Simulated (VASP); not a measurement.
# TiSe3 (Pm-3m) in VASP: relaxation of cell and atoms with PBE

Aim: the relaxation of cell and atoms of TiSe3 with PBE.

Program: VASP 6.6.1. These are calculated values, not measurements. Logs are shortened: lines on timing, memory, paths and dates and some standing lists are left out, and cuts for length are marked.

## Step 1: The cell of the first run

The structure is cubic, space group Pm-3m (No. 221). Conventional cell: a = 4.297 Å, b = 4.297 Å, c = 4.297 Å, α = 90.00°, β = 90.00°, γ = 90.00°. Ti (site symmetry m-3m) has 12 Se at 3.04 Å within 4.0 Å. Se (site symmetry 4/mmm) has 4 Ti at 3.04 Å and 8 Se at 3.04 Å within 4.0 Å.

The cell was generated, and may not be a known phase.

## Step 2: Relaxation of cell and atoms, PBE, collinear spin

File INCAR:

```
SYSTEM = TiSe3
PREC = Accurate ; ENCUT = 600
EDIFF = 1E-6 ; ISMEAR = 0
SIGMA = 0.1 ; LREAL = .False.
LASPH = .True. ; NELM = 150
ALGO = Normal ; ISIF = 3
LWAVE = .False. ; LCHARG = .False.
ISPIN = 2 ; MAGMOM = 1.41 0 0 0
LORBIT = 11 ; LMAXMIX = 4
GGA = PE ; IBRION = 2
NSW = 100 ; EDIFFG = -0.01
KPAR = 4
```

File KPOINTS:

```
Automatic mesh
0
Gamma
  12 12 12
  0 0 0
```

File POSCAR:

```
TiSe3
1.0
    4.2969551203      0.0000000000      0.0000000000
    0.0000000000      4.2969551203      0.0000000000
    0.0000000000      0.0000000000      4.2969551203
Ti Se
1 3
Direct
    0.0000000000      0.0000000000      0.0000000000
    0.0000000000      0.5000000000      0.5000000000
    0.5000000000      0.0000000000      0.5000000000
    0.5000000000      0.5000000000      0.0000000000
```

Potentials or basis: VASP PAW PBE potentials, release 64 (Ti_sv, Se).

On the command line:

```sh
cat potpaw_PBE.64/Ti_sv/POTCAR potpaw_PBE.64/Se/POTCAR > POTCAR
mpirun -np 4 vasp_std > vasp.out
```

OUTCAR:

```text
SYSTEM = TiSe3
   PREC = Accurate
   ENCUT = 600
   EDIFF = 1E-6
   ISMEAR = 0
   LREAL = .False.
   LASPH = .True.
   NELM = 150
   ISIF = 3
   ISPIN = 2
   LORBIT = 11
   GGA = PE
   IBRION = 2
   NSW = 100
   EDIFFG = -0.01

 ion  position               nearest neighbor table
   1  0.000  0.000  0.000-
   2  0.000  0.500  0.500-
   3  0.500  0.000  0.500-
   4  0.500  0.500  0.000-

  LATTYP: Found a simple cubic cell.
 ALAT       =     4.2969551203

  Lattice vectors:

 A1 = (   4.2969551203,   0.0000000000,   0.0000000000)
 A2 = (   0.0000000000,   4.2969551203,   0.0000000000)
 A3 = (   0.0000000000,   0.0000000000,   4.2969551203)

Analysis of symmetry for initial positions (statically):
=====================================================================
 Subroutine PRICEL returns:
 Original cell was already a primitive cell.

 Routine SETGRP: Setting up the symmetry group for a
 simple cubic supercell.

 Subroutine GETGRP returns: Found 48 space group operations
 (whereof 48 operations were pure point group operations)
 out of a pool of 48 trial point group operations.

The static configuration has the point symmetry O_h .

Analysis of symmetry for dynamics (positions and initial velocities):
=====================================================================
 Subroutine PRICEL returns:
 Original cell was already a primitive cell.

 Routine SETGRP: Setting up the symmetry group for a
 simple cubic supercell.

 Subroutine GETGRP returns: Found 48 space group operations
 (whereof 48 operations were pure point group operations)
 out of a pool of 48 trial point group operations.

The dynamic configuration has the point symmetry O_h .

Analysis of structural, dynamic, and magnetic symmetry:
=====================================================================
 Subroutine PRICEL returns:
 Original cell was already a primitive cell.

 Routine SETGRP: Setting up the symmetry group for a
 simple cubic supercell.

 Subroutine GETGRP returns: Found 48 space group operations
 (whereof 48 operations were pure point group operations)
 out of a pool of 48 trial point group operations.

The overall configuration has the point symmetry O_h .

 Subroutine INISYM returns: Found 48 space group operations
 (whereof 48 operations are pure point group operations),
 and found     1 'primitive' translations

----------------------------------------------------------------------------------------

                                     Primitive cell

  volume of cell :      79.3382

  direct lattice vectors                    reciprocal lattice vectors
     4.296955120  0.000000000  0.000000000     0.232722933  0.000000000  0.000000000
     0.000000000  4.296955120  0.000000000     0.000000000  0.232722933  0.000000000
     0.000000000  0.000000000  4.296955120     0.000000000  0.000000000  0.232722933

  length of vectors
     4.296955120  4.296955120  4.296955120     0.232722933  0.232722933  0.232722933

  position of ions in fractional coordinates (direct lattice)
     0.000000000  0.000000000  0.000000000
     0.000000000  0.500000000  0.500000000
     0.500000000  0.000000000  0.500000000
     0.500000000  0.500000000  0.000000000

  ion indices of the primitive-cell ions
   primitive index   ion index
                 1           1
                 2           2
                 3           3
                 4           4

----------------------------------------------------------------------------------------

 KPOINTS: Automatic mesh

Automatic generation of k-mesh.
 Grid dimensions read from file:
 generate k-points for:   12   12   12

 Generating k-lattice:

  Cartesian coordinates                     Fractional coordinates (reciprocal lattice)
     0.019393578  0.000000000  0.000000000     0.083333333  0.000000000  0.000000000
     0.000000000  0.019393578  0.000000000     0.000000000  0.083333333  0.000000000
     0.000000000  0.000000000  0.019393578     0.000000000  0.000000000  0.083333333

  Length of vectors
     0.019393578  0.019393578  0.019393578

  Shift w.r.t. Gamma in fractional coordinates (k-lattice)
     0.000000000  0.000000000  0.000000000

 Subroutine IBZKPT returns following result:
 ===========================================

 Found     84 irreducible k-points:

 Following reciprocal coordinates:
            Coordinates               Weight
  0.000000  0.000000  0.000000      1.000000
  0.083333  0.000000  0.000000      6.000000
  0.166667  0.000000  0.000000      6.000000
  0.250000  0.000000  0.000000      6.000000
  0.333333  0.000000  0.000000      6.000000
  0.416667  0.000000  0.000000      6.000000
[... 16 lines left out ...]
  0.333333  0.333333  0.000000     12.000000
  0.416667  0.333333  0.000000     24.000000
 [... further k-points ...]
   k-points           NKPTS =     84   k-points in BZ     NKDIM =     84   number of bands    NBANDS=     20
   number of dos      NEDOS =    301   number of ions     NIONS =      4
   total plane-waves  NPLWV =  46656
   dimension x,y,z NGX =    36 NGY =   36 NGZ =   36
   dimension x,y,z NGXF=    72 NGYF=   72 NGZF=   72
   ions per type =               1   3
   NGX,Y,Z   is equivalent  to a cutoff of  13.93, 13.93, 13.93 a.u.
   NGXF,Y,Z  is equivalent  to a cutoff of  27.86, 27.86, 27.86 a.u.
 SYSTEM =  TiSe3
   PREC   = accura    normal or accurate (medium, high low for compatibility)
   ISTART =      0    job   : 0-new  1-cont  2-samecut
   ICHARG =      2    charge: 1-file 2-atom 10-const
   ISPIN  =      2    spin polarized calculation?
   LNONCOLLINEAR =      F non collinear calculations
   LSORBIT =      F    spin-orbit coupling
   LASPH  =      T    aspherical Exc in radial PAW
   ENCUT  =  600.0 eV  44.10 Ry    6.64 a.u.   8.58  8.58  8.58*2*pi/ulx,y,z
   NELM   =    150;   NELMIN=  2; NELMDL= -5     # of ELM steps
   EDIFF  = 0.1E-05   stopping-criterion for ELM
   LREAL  =      F    real-space projection
   EDIFFG = -.1E-01   stopping-criterion for IOM
   NSW    =    100    number of steps for IOM
   IBRION =      2    ionic relax: 0-MD 1-quasi-New 2-CG
   NFREE  =      1    steps in history (QN), initial steepest desc. (CG)
   ISIF   =      3    stress and relaxation
   ISYM   =      2    0-nonsym 1-usesym 2-fastsym
   POTIM  = 0.5000    time-step for ionic-motion
   TEBEG  =    0.0;   TEEND  =   0.0 temperature during run
   PSTRESS=    0.0 pullay stress
   NELECT =      30.0000    total number of electrons
   NUPDOWN=      -1.0000    fix difference up-down
   EMIN   =  10.00;   EMAX   =-10.00  energy-range for DOS
   EFERMI =   0.00;   METHOD = LEGACY
   ISMEAR =     0;   SIGMA  =   0.10  broadening in eV -4-tet -1-fermi 0-gaus
   EFERMI_NEDOS =   21; number of points for ismear=-14 and -15
   IALGO  =     38    algorithm
   IMIX   =      4    mixing-type and parameters
     AMIX     =   0.40;   BMIX     =  1.00
     AMIX_MAG =   1.60;   BMIX_MAG =  1.00
  volume/ion in A,a.u.               =      19.83       133.85
  Fermi-wavevector in a.u.,A,eV,Ry     =   1.183826  2.237106 19.067794  1.401443
  Thomas-Fermi vector in A             =   2.320052
   LORBIT       =     11    0 simple, 1 ext, 2 COOP (PROOUT), +10 PAW based schemes
   GGA     = PE    functional components
   LHFCALC =     F    Hartree Fock is set to
   AEXX    =    0.0000 exact exchange contribution
   IVDW    =     0    specifies the selected vdW correction
   LEPSILON=     F    determine dielectric tensor
   LRPA    =     F    only Hartree local field effects (RPA)
 conjugate gradient relaxation of ions
 spin polarized calculation
 Gauss-broadening in eV      SIGMA  =   0.10
  energy-cutoff  :      600.00
  volume of cell :       79.34
 maximum number of plane-waves:      2680
 NGX is ok and might be reduce to    36

--------------------------------------- Ionic step        1  -------------------------------------------

 number of electron      30.0000000 magnetization       1.4100000

 number of electron      29.9999999 magnetization      -0.0005716

 Free energy of the ion-electron system (eV)
  ---------------------------------------------------
  ext. energy  EPLUGINS =         0.00000000
  ---------------------------------------------------
  free energy    TOTEN  =       -17.54359164 eV

  energy without entropy =      -17.51366253  energy(sigma->0) =      -17.52862709

------------------------ aborting loop because EDIFF is reached ----------------------------------------

  FORCE on cell =-STRESS in cart. coord.  units (eV):
  Direction    XX          YY          ZZ          XY          YZ          ZX
  --------------------------------------------------------------------------------------
  -------------------------------------------------------------------------------------
  Total       -0.4294599     -0.4294599     -0.4294599     -0.0000000      0.0000000     -0.0000000
  in kB       -8.6726289     -8.6726289     -8.6726289     -0.0000000      0.0000000     -0.0000000
  external PRESSURE =      -8.6726289 kB  Pullay stress =       0.0000000 kB
[... 63 lines left out ...]
  energy  without entropy=      -17.5166579383  energy(sigma->0) =      -17.53131856

--------------------------------------- Ionic step        3  -------------------------------------------

 number of electron      29.9999997 magnetization       0.0002354

 Free energy of the ion-electron system (eV)
  ---------------------------------------------------
  ext. energy  EPLUGINS =         0.00000000
  ---------------------------------------------------
  free energy    TOTEN  =       -17.54624085 eV

  energy without entropy =      -17.51678378  energy(sigma->0) =      -17.53151231

 E-fermi :   6.9264     XC(G=0): -10.7443

 val. band max:        6.9250887676   @ k =   0.0833   0.0833   0.0833
 cond. band min:       6.9375168570   @ k =   0.1667   0.1667   0.0833
 fundamental gap:      0.0124280895
 Fermi energy:         6.9264454648

 spin component 1

 k-point     1 :       0.0000    0.0000    0.0000
  band No.  band energies     occupation
      1     -51.0970      1.00000
      2     -27.3533      1.00000
      3     -27.3533      1.00000
      4     -27.3533      1.00000
      5      -9.1613      1.00000
      6      -5.1271      1.00000
[... 12 lines left out ...]
     19       7.3018      0.00000
[... 515 lines left out ...]
      6      -6.6104      1.00000
[... 12 lines left out ...]
     19       7.9978      0.00000
     20       8.5658      0.00000

 [... further k-points ...]

 spin component 2

 k-point     1 :       0.0000    0.0000    0.0000
  band No.  band energies     occupation
      1     -51.0967      1.00000
      2     -27.3531      1.00000
      3     -27.3531      1.00000
      4     -27.3531      1.00000
      5      -9.1613      1.00000
      6      -5.1271      1.00000
[... 12 lines left out ...]
     19       7.3019      0.00000
[... 561 lines left out ...]
  FREE ENERGIE OF THE ION-ELECTRON SYSTEM (eV)
  ---------------------------------------------------
  free  energy   TOTEN  =       -17.5462408507 eV

  energy  without entropy=      -17.5167837771  energy(sigma->0) =      -17.53151231

 reached required accuracy - stopping structural energy minimisation

 total charge

# of ion       s       p       d       tot
------------------------------------------
    1        2.099   6.015   1.890  10.003
    2        1.524   2.158   0.050   3.733
    3        1.524   2.158   0.050   3.733
    4        1.524   2.158   0.050   3.733
--------------------------------------------------
tot          6.672  12.489   2.040  21.202

 magnetization (x)

# of ion       s       p       d       tot
------------------------------------------
    1        0.000   0.000   0.000   0.000
    2        0.000  -0.000   0.000  -0.000
    3        0.000  -0.000   0.000  -0.000
    4        0.000  -0.000   0.000  -0.000
--------------------------------------------------
tot          0.000  -0.000   0.000   0.000
```

Run time: 8 min. Hardware: 4 MPI ranks of Oxide Virtual Turin-like, shared host; peak memory 0.41 GiB.

What came out:

```
Free energy                                           : -17.5462 eV
Relaxed volume                                        : 19.60 Å³/atom
Relaxed cell                                          : a = 4.280 Å, b = 4.280 Å, c = 4.280 Å, α = 90.00°, β = 90.00°, γ = 90.00°
Space group after relaxing (to 0.1 Å)                 : Pm-3m (No. 221)
Energy gained by relaxing                             : 0.7 meV/atom
Ionic steps                                           : 3
Pressure after relaxing                               : 0.0 GPa
Band gap on the k mesh                                : zero (filled and empty bands overlap)
Net moment                                            : 0.00 μB per cell
Valence electrons inside the program's atomic spheres : Ti 10.00; Se 3.73
```

Step by step:
| step | energy change (eV) | largest force (eV/Å) | pressure (GPa) | volume (Å³) |
| --- | --- | --- | --- | --- |
| 1 | 0.0000 | 0.0000 | -0.87 | 79.34 |
| 2 | -0.0024 | 0.0000 | 0.30 | 78.11 |
| 3 | -0.0026 | 0.0000 | 0.01 | 78.39 |

Final structure:
```
Ti Se
1.0
     4.27985    0.00000    0.00000
     0.00000    4.27985    0.00000
     0.00000    0.00000    4.27985
Ti Se
1 3
Direct
  0.00000 0.00000 0.00000
  0.00000 0.50000 0.50000
  0.50000 0.00000 0.50000
  0.50000 0.50000 0.00000
```
